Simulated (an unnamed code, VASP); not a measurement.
Two plane-wave programs on ZnS

File INCAR:

```
SYSTEM = ZnS
PREC = Accurate ; ENCUT = 600
EDIFF = 1E-6 ; ISMEAR = 0
SIGMA = 0.02 ; LREAL = .False.
LASPH = .True. ; NELM = 80
ALGO = Normal ; ISIF = 3
LWAVE = .False. ; LCHARG = .False.
GGA = PS ; IBRION = 2
NSW = 100 ; EDIFFG = -0.005
```

Contents of KPOINTS:

```
regular mesh
0
Gamma
  10 10 10
  0 0 0
```

File POSCAR:

```
ZnS
1.0
    0.0000000000      2.6936828800      2.6936828800
    2.6936828800      0.0000000000      2.6936828800
    2.6936828800      2.6936828800      0.0000000000
Zn S
1 1
Direct
    0.0000000000      0.0000000000      0.0000000000
    0.7500000000      0.7500000000      0.7500000000
```

Input for the unnamed code:

```yaml
crystal:
  lattice:
    - [0.0, 2.69368288, 2.69368288]
    - [2.69368288, 0.0, 2.69368288]
    - [2.69368288, 2.69368288, 0.0]
  atoms:
    - { symbol: Zn, position: [0.0, 0.0, 0.0] }
    - { symbol: S, position: [0.75, 0.75, 0.75] }
basis:
  ecutwfc: 420
kpoints:
  mp_grid: { grid: [10, 10, 10] }
hamiltonian:
  xc: pbesol
scf:
  occupations: { method: gaussian, width: 0.02 }
output:
  forces: true
  stress: true
  eigenvalues: true
  write_density: true
  write_potential: true
  elf: true
  volumetric_format: npy
relax:
  adjacent_minimum: "off"
  f_tol: 0.005
  max_steps: 80
  cell: { stress_tol: 0.05 }
```

Alike in both runs: task relaxation of cell and atoms; functional PBEsol; k mesh 10 × 10 × 10; occupations gaussian, width 0.02 eV; no spin polarisation.

|  | VASP | unnamed code |
| --- | --- | --- |
| version | VASP 6.6.1 | unnamed code |
| potentials or method | VASP PAW PBE potentials, release 64 (Zn, S) | scalar-relativistic, plane waves, PAW |
| plane-wave cutoff (eV) | 600 | 420 |
| valence electrons in the cell | 18 | 18 |

The unnamed code gave:

```
gap on the k mesh at the Fermi level, each at its own relaxed structure (eV)  : 2.09
relaxed volume (Å³/atom)                                                      : 19.21
relaxed length of the cell vector where the two differ most in proportion (Å) : 3.787
```

Task: Estimate VASP's values.

Result: gap on the k mesh at the Fermi level, each at its own relaxed structure (eV): 2.08; relaxed volume (Å³/atom): 19.27; relaxed length of the cell vector where the two differ most in proportion (Å): 3.791.

VASP's potentials were made for PBE, not for PBEsol.

Cost of the runs:

|  | unnamed code | VASP |
| --- | --- | --- |
| wall time | 3.1 s | not given |
| run on | 4 threads | 1 core |
| processor | Arm Neoverse V2 | AMD EPYC 9R45 (Zen 5) |
| launch command | `dft run input.yaml --threads 4 --pin off --max-ram 10240MiB --backend cpu --events-out ev --progress --plain --runs-dir out` | `mpirun -np 1 vasp_std > vasp.out` |

Each run was timed once on a shared host, so it is rough. The unnamed code's time covers its whole relaxation, of 4 steps. The unnamed code was a development build.
